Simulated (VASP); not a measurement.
# Hg (P6/mmm) in VASP: notebook

The runs below take Hg through single point, with LDA.

All numbers are computed with VASP 6.6.1; they aren't measurements. Logs are shortened: lines on timing, memory, paths and dates and some standing lists are left out, and cuts for length are marked.

## 1. The cell of the first run

The structure is hexagonal, space group P6/mmm (No. 191). The conventional cell has a = 5.098 Å, b = 5.098 Å, c = 2.905 Å, α = 90.00°, β = 90.00°, γ = 120.00°. Within 3.8 Å of Hg (site symmetry 6/mmm) lie 14 Hg at 2.90 to 3.28 Å. Hg (site symmetry -6m2) has 11 Hg at 2.90 to 3.28 Å within 3.8 Å.

## 2. Single point, LDA (21.79 Å³/atom)

The input, INCAR:

```
SYSTEM = Hg
ALGO = Normal
EDIFF = 1E-7
ENCUT = 520
GGA = CA
ISIF = 2
ISMEAR = -1
LASPH = .TRUE.
LCHARG = .FALSE.
LREAL = .FALSE.
LWAVE = .FALSE.
NBANDS = 25
NELM = 100
PREC = Accurate
SIGMA = 0.1
```

The input, KPOINTS:

```
k-points
0
G
  9 9 14
  0 0 0
```

The input, POSCAR:

```
Hg
1.0
    5.0975503006      0.0000000000      0.0000000000
   -2.5487751503      4.4146080574      0.0000000000
    0.0000000000      0.0000000000      2.9047723765
Hg
3
Direct
    0.0000000000      0.0000000000      0.0000000000
    0.3333333333      0.6666666667      0.5000000000
    0.6666666667      0.3333333333      0.5000000000
```

Potentials or basis: VASP PAW LDA potentials, release 64 (Hg).

Run with:

```bash
$ cat potpaw_LDA.64/Hg/POTCAR > POTCAR
$ mpirun -np 1 vasp_std > vasp.out
```

OUTCAR:

```text
SYSTEM = Hg
   EDIFF = 1E-7
   ENCUT = 520
   GGA = CA
   ISIF = 2
   ISMEAR = -1
   LASPH = .TRUE.
   LREAL = .FALSE.
   NELM = 100
   PREC = Accurate

 ion  position               nearest neighbor table
   1  0.000  0.000  0.000-   2 3.28   3 3.28   2 3.28   3 3.28   3 3.28   3 3.28   2 3.28   2 3.28
                             3 3.28   3 3.28   2 3.28   2 3.28
   2  0.333  0.667  0.500-   3 2.94   3 2.94   3 2.94   1 3.28   1 3.28   1 3.28   1 3.28   1 3.28
                             1 3.28
   3  0.667  0.333  0.500-   2 2.94   2 2.94   2 2.94   1 3.28   1 3.28   1 3.28   1 3.28   1 3.28
                             1 3.28

  LATTYP: Found a hexagonal cell.
 ALAT       =     5.0975503006
 C/A-ratio  =     0.5698369227

  Lattice vectors:

 A1 = (   5.0975503006,   0.0000000000,   0.0000000000)
 A2 = (  -2.5487751503,   4.4146080574,   0.0000000000)
 A3 = (   0.0000000000,   0.0000000000,   2.9047723765)

Analysis of symmetry for initial positions (statically):
=====================================================================
 Subroutine PRICEL returns:
 Original cell was already a primitive cell.

 Routine SETGRP: Setting up the symmetry group for a
 hexagonal supercell.

 Subroutine GETGRP returns: Found 24 space group operations
 (whereof 24 operations were pure point group operations)
 out of a pool of 24 trial point group operations.

The static configuration has the point symmetry D_6h.

Analysis of symmetry for dynamics (positions and initial velocities):
=====================================================================
 Subroutine PRICEL returns:
 Original cell was already a primitive cell.

 Routine SETGRP: Setting up the symmetry group for a
 hexagonal supercell.

 Subroutine GETGRP returns: Found 24 space group operations
 (whereof 24 operations were pure point group operations)
 out of a pool of 24 trial point group operations.

The dynamic configuration has the point symmetry D_6h.

 Subroutine INISYM returns: Found 24 space group operations
 (whereof 24 operations are pure point group operations),
 and found     1 'primitive' translations

----------------------------------------------------------------------------------------

                                     Primitive cell

  volume of cell :      65.3681

  direct lattice vectors                    reciprocal lattice vectors
     5.097550301  0.000000000  0.000000000     0.196172660  0.113260338  0.000000000
    -2.548775150  4.414608057  0.000000000     0.000000000  0.226520676  0.000000000
[... 80 lines left out ...]
   ICHARG =      2    charge: 1-file 2-atom 10-const
   ISPIN  =      1    spin polarized calculation?
   LNONCOLLINEAR =      F non collinear calculations
   LSORBIT =      F    spin-orbit coupling
   LASPH  =      T    aspherical Exc in radial PAW
   ENCUT  =  520.0 eV  38.22 Ry    6.18 a.u.   9.48  9.48  5.40*2*pi/ulx,y,z
   NELM   =    100;   NELMIN=  2; NELMDL= -5     # of ELM steps
   EDIFF  = 0.1E-06   stopping-criterion for ELM
   LREAL  =      F    real-space projection
   EDIFFG = 0.1E-05   stopping-criterion for IOM
   NSW    =      0    number of steps for IOM
   IBRION =     -1    ionic relax: 0-MD 1-quasi-New 2-CG
   NFREE  =      0    steps in history (QN), initial steepest desc. (CG)
   ISIF   =      2    stress and relaxation
   ISYM   =      2    0-nonsym 1-usesym 2-fastsym
   POTIM  = 0.5000    time-step for ionic-motion
   TEBEG  =    0.0;   TEEND  =   0.0 temperature during run
   PSTRESS=    0.0 pullay stress
   NELECT =      36.0000    total number of electrons
   NUPDOWN=      -1.0000    fix difference up-down
   EMIN   =  10.00;   EMAX   =-10.00  energy-range for DOS
   EFERMI =   0.00;   METHOD = LEGACY
   ISMEAR =    -1;   SIGMA  =   0.10  broadening in eV -4-tet -1-fermi 0-gaus
   EFERMI_NEDOS =   21; number of points for ismear=-14 and -15
   IALGO  =     38    algorithm
   IMIX   =      4    mixing-type and parameters
     AMIX     =   0.40;   BMIX     =  1.00
     AMIX_MAG =   1.60;   BMIX_MAG =  1.00
  volume/ion in A,a.u.               =      21.79       147.04
  Fermi-wavevector in a.u.,A,eV,Ry     =   1.341901  2.535825 24.499980  1.800698
  Thomas-Fermi vector in A             =   2.470098
   LORBIT       =      0    0 simple, 1 ext, 2 COOP (PROOUT), +10 PAW based schemes
   GGA     = CA    functional components
   LHFCALC =     F    Hartree Fock is set to
   AEXX    =    0.0000 exact exchange contribution
   IVDW    =     0    specifies the selected vdW correction
   LEPSILON=     F    determine dielectric tensor
   LRPA    =     F    only Hartree local field effects (RPA)
 non-spin polarized calculation
  energy-cutoff  :      520.00
  volume of cell :       65.37
 maximum number of plane-waves:      1782
 NGX is ok and might be reduce to    40

 number of electron      36.0000004 magnetization

 Free energy of the ion-electron system (eV)
  ---------------------------------------------------
  ext. energy  EPLUGINS =         0.00000000
  ---------------------------------------------------
  free energy    TOTEN  =        -2.79484159 eV

  energy without entropy =       -2.76685771  energy(sigma->0) =       -2.78084965

 E-fermi :   3.2271     XC(G=0): -11.6131

 val. band max:        3.1966628324   @ k =   0.4444   0.1111   0.0000
 cond. band min:       3.2710599150   @ k =   0.2222   0.0000   0.1429
 fundamental gap:      0.0743970826
 Fermi energy:         3.2270909282

 k-point     1 :       0.0000    0.0000    0.0000
  band No.  band energies     occupation
      1      -6.6034      2.00000
      2      -5.4216      2.00000
      3      -4.8537      2.00000
      4      -4.5895      2.00000
      5      -4.1280      2.00000
      6      -4.1280      2.00000
[... 661 lines left out ...]
     24      13.7713      0.00000
     25      15.3794      0.00000

 [... further k-points ...]
[... 5 lines left out ...]
  --------------------------------------------------------------------------------------
  -------------------------------------------------------------------------------------
  Total        1.1682645      1.1682645      1.4026945     -0.0000000      0.0000000      0.0000000
  in kB       28.6342620     28.6342620     34.3801612     -0.0000000      0.0000000      0.0000000
  external PRESSURE =      30.5495617 kB  Pullay stress =       0.0000000 kB

 VOLUME and BASIS-vectors are now :
 -----------------------------------------------------------------------------
  energy-cutoff  :      520.00
  volume of cell :       65.37
      direct lattice vectors                 reciprocal lattice vectors
     5.097550301  0.000000000  0.000000000     0.196172660  0.113260338  0.000000000
    -2.548775150  4.414608057  0.000000000     0.000000000  0.226520676  0.000000000
     0.000000000  0.000000000  2.904772376     0.000000000  0.000000000  0.344261054

 POSITION                                       TOTAL-FORCE (eV/Angst)
 -----------------------------------------------------------------------------------
      0.00000      0.00000      0.00000         0.000000      0.000000      0.000000
     -0.00000      2.94307      1.45239         0.000000     -0.000000     -0.000000
      2.54878      1.47154      1.45239        -0.000000      0.000000      0.000000
 -----------------------------------------------------------------------------------
    total drift:                                0.000000     -0.000000      0.000000

  FREE ENERGIE OF THE ION-ELECTRON SYSTEM (eV)
  ---------------------------------------------------
  free  energy   TOTEN  =        -2.7948415928 eV

  energy  without entropy=       -2.7668577118  energy(sigma->0) =       -2.78084965
```

OSZICAR:

```text
N       E                     dE             d eps       ncg     rms          rms(c)
DAV:   1     0.303445535121E+03    0.30345E+03   -0.18782E+04  4816   0.143E+03
DAV:   2     0.492517537643E+01   -0.29852E+03   -0.28354E+03  4862   0.379E+02
DAV:   3    -0.296737275021E+01   -0.78925E+01   -0.78492E+01  5714   0.691E+01
DAV:   4    -0.298780881362E+01   -0.20436E-01   -0.20424E-01  5277   0.308E+00
DAV:   5    -0.298783605719E+01   -0.27244E-04   -0.27243E-04  5687   0.118E-01    0.871E+00
DAV:   6    -0.281802762495E+01    0.16981E+00   -0.37230E-01  5277   0.588E+00    0.618E+00
DAV:   7    -0.279715606885E+01    0.20872E-01   -0.70450E-02  5428   0.207E+00    0.193E+00
DAV:   8    -0.279482955056E+01    0.23265E-02   -0.10637E-02  5082   0.110E+00    0.129E-01
DAV:   9    -0.279483648367E+01   -0.69331E-05   -0.45744E-05  5579   0.691E-02    0.345E-02
DAV:  10    -0.279484160652E+01   -0.51228E-05   -0.33390E-06  5192   0.145E-02    0.286E-03
DAV:  11    -0.279484160533E+01    0.11883E-08   -0.10627E-06  5567   0.992E-03    0.152E-03
DAV:  12    -0.279484159281E+01    0.12520E-07   -0.46698E-08  2757   0.227E-03
   1 F= -.27948416E+01 E0= -.27808497E+01  d E =-.279839E-01
```

stdout:

```text
POSCAR found type information on POSCAR Hg
 POSCAR found :  1 types and       3 ions
 scaLAPACK will be used
 LDA part: xc-table for (Slater(with rela. corr.)+CA(PZ))
 , standard interpolation
 POSCAR, INCAR and KPOINTS ok, starting setup
 FFT: planning ... GRIDC
 FFT: planning ... GRID_SOFT
 FFT: planning ... GRID
 WAVECAR not read
 entering main loop
```

Run time: 42 s. Hardware: 1 thread of Intel Xeon 6975P-C (Granite Rapids), shared host; peak memory 0.24 GiB.

What came out:

```yaml
Free_energy: -2.7948 eV
Pressure: 3.1 GPa
Band_gap_on_the_k_mesh: zero (bands 18 and 19 overlap by 5.03 eV)
```

Caveat: the cell stands under pressure; spin-orbit coupling is left out, which moves the levels of the heavy elements.

## 3. Single point, LDA

This run uses another cell than the first one, of 22.70 Å³/atom.

The input, INCAR:

```
SYSTEM = Hg
  PREC = Accurate
  ENCUT = 520
  EDIFF = 1E-6
  ISMEAR = -1
  SIGMA = 0.1
  LREAL = .FALSE.
  LASPH = .TRUE.
  NELM = 60
  ALGO = Normal
  ISIF = 2
  LWAVE = .FALSE.
  LCHARG = .FALSE.
  NBANDS = 25
```

The input, KPOINTS:

```
regular mesh
0
G
  9 9 14
  0 0 0
```

The input, POSCAR:

```
Hg
1.0
    5.1673884352      0.0000000000      0.0000000000
   -2.5836942176      4.4750896561      0.0000000000
    0.0000000000      0.0000000000      2.9445687242
Hg
3
Direct
    0.0000000000      0.0000000000      0.0000000000
    0.3333333333      0.6666666667      0.5000000000
    0.6666666667      0.3333333333      0.5000000000
```

Potentials or basis: VASP PAW LDA potentials, release 64 (Hg).

Run with:

```bash
$ cat potpaw_LDA.64/Hg/POTCAR > POTCAR
$ mpirun -np 1 vasp_std > vasp.out
```

Run time: 39 s. Hardware: 1 thread of Intel Xeon 6975P-C (Granite Rapids), shared host; peak memory 0.24 GiB.

Results (log left out):

| Property | Result |
| --- | --- |
| Free energy | -2.8268 eV |
| Pressure | 0.6 GPa |
| Band gap on the k mesh | zero (bands 18 and 19 overlap by 5.04 eV) |

Stress tensor (GPa, compression positive):
```
0.44 0.00 0.00
0.00 0.44 0.00
0.00 0.00 0.92
```

Levels at points of the mesh, in eV from the Fermi level:
```
           k point  band 15  band 16  band 17  band 18  band 19  band 20  band 21  band 22
(0.00, 0.00, 0.00)    -5.75    -5.75    -1.21    -0.79     1.70     1.70     1.74     1.74
(0.00, 0.00, 0.50)    -5.33    -2.85    -2.73     3.50     3.52     3.65     3.75     4.37
```

Caveat: spin-orbit coupling is left out, which moves the levels of the heavy elements.

## 4. Single point, LDA (22.70 Å³/atom)

This run uses another cell than the first one, of 22.70 Å³/atom.

The input, INCAR:

```
SYSTEM = Hg
PREC = Accurate ; ENCUT = 520
EDIFF = 1E-6 ; ISMEAR = -1
SIGMA = 0.1 ; LREAL = .FALSE.
LASPH = .TRUE. ; NELM = 80
ALGO = Normal ; ISIF = 2
LWAVE = .FALSE. ; LCHARG = .TRUE.
GGA = CA ; LELF = .TRUE.
LVHAR = .TRUE. ; NBANDS = 25
```

KPOINTS is that of step 3.

POSCAR is that of step 3.

Run with:

```bash
$ cat potpaw_LDA.64/Hg/POTCAR > POTCAR
$ mpirun -np 1 vasp_std > vasp.out
```

Run time: 43 s. Hardware: 1 thread of Intel Xeon 6975P-C (Granite Rapids), shared host; peak memory 0.24 GiB.

Results (log left out):

| Quantity | Value |
| --- | --- |
| Free energy | -2.8268 eV |
| Pressure | 0.6 GPa |
| Band gap on the k mesh | zero (bands 18 and 19 overlap by 5.04 eV) |

Stress tensor (GPa, compression positive):
```
0.44 0.00 0.00
0.00 0.44 0.00
0.00 0.00 0.92
```

Levels at points of the mesh, in eV from the Fermi level:
```tsv
k point	band 15	band 16	band 17	band 18	band 19	band 20	band 21	band 22
(0.00, 0.00, 0.00)	-5.75	-5.75	-1.21	-0.79	1.70	1.70	1.74	1.74
(0.00, 0.00, 0.50)	-5.33	-2.85	-2.73	3.50	3.52	3.65	3.75	4.37
```

Caveat: spin-orbit coupling is left out, which moves the levels of the heavy elements.

## 5. Single point, LDA (23.61 Å³/atom)

This run uses another cell than the first one, of 23.61 Å³/atom.

The input, INCAR:

```
SYSTEM = Hg
PREC = Accurate
ENCUT = 520
EDIFF = 1E-6
ISMEAR = -1
SIGMA = 0.1
LREAL = .False.
LASPH = .True.
NELM = 80
ALGO = Normal
ISIF = 2
LWAVE = .False.
LCHARG = .False.
GGA = CA
NBANDS = 25
```

The input, KPOINTS:

```
regular mesh
0
Gamma
  9 9 14
  0 0 0
```

The input, POSCAR:

```
Hg
1.0
    5.2353881863      0.0000000000      0.0000000000
   -2.6176940931      4.5339791680      0.0000000000
    0.0000000000      0.0000000000      2.9833174931
Hg
3
Direct
    0.0000000000      0.0000000000      0.0000000000
    0.3333333333      0.6666666667      0.5000000000
    0.6666666667      0.3333333333      0.5000000000
```

Run with:

```bash
$ cat potpaw_LDA.64/Hg/POTCAR > POTCAR
$ mpirun -np 1 vasp_std > vasp.out
```

Wall time 46 s (1 thread of Intel Xeon 6975P-C (Granite Rapids), shared host); peak memory 0.24 GiB.

Results (log left out):

```yaml
Free_energy: -2.8232 eV
Pressure: -1.2 GPa
Band_gap_on_the_k_mesh: zero (bands 18 and 19 overlap by 4.74 eV)
```

Stress tensor (GPa, compression positive):
```
-1.31  0.00  0.00
 0.00 -1.31  0.00
 0.00  0.00 -0.87
```

Levels at points of the mesh, in eV from the Fermi level:
| k point | band 15 | band 16 | band 17 | band 18 | band 19 | band 20 | band 21 | band 22 |
| --- | --- | --- | --- | --- | --- | --- | --- | --- |
| (0.00, 0.00, 0.00) | -5.69 | -5.69 | -1.25 | -0.86 | 1.73 | 1.73 | 1.76 | 1.76 |
| (0.00, 0.00, 0.50) | -5.30 | -2.84 | -2.64 | 3.23 | 3.45 | 3.59 | 3.64 | 4.35 |

Caveat: spin-orbit coupling is left out, which moves the levels of the heavy elements.

## 6. Overview

```tsv
cell	gap on the mesh (eV)	pressure (GPa)
a = 5.098, b = 5.098, c = 2.905 Å, angles 90.0, 90.0, 120.0°, 3 atoms	none	3.1
a = 5.167, b = 5.167, c = 2.945 Å, angles 90.0, 90.0, 120.0°, 3 atoms	none	0.6
a = 5.235, b = 5.235, c = 2.983 Å, angles 90.0, 90.0, 120.0°, 3 atoms	none	-1.2
```

Alike in all rows: task single point; level LDA; potentials or basis VASP PAW LDA potentials, release 64 (Hg); no spin polarisation; k mesh 9 × 9 × 14; cutoff (eV) 520; smearing fermi-dirac 0.1 eV.

Caveats: spin-orbit coupling is left out, which moves the levels of the heavy elements; the cell stands under pressure (at least some runs).

Absolute energies hang on the potentials; compare differences alone.

The gap in the log of VASP goes by the Fermi energy; the results here count the filled bands.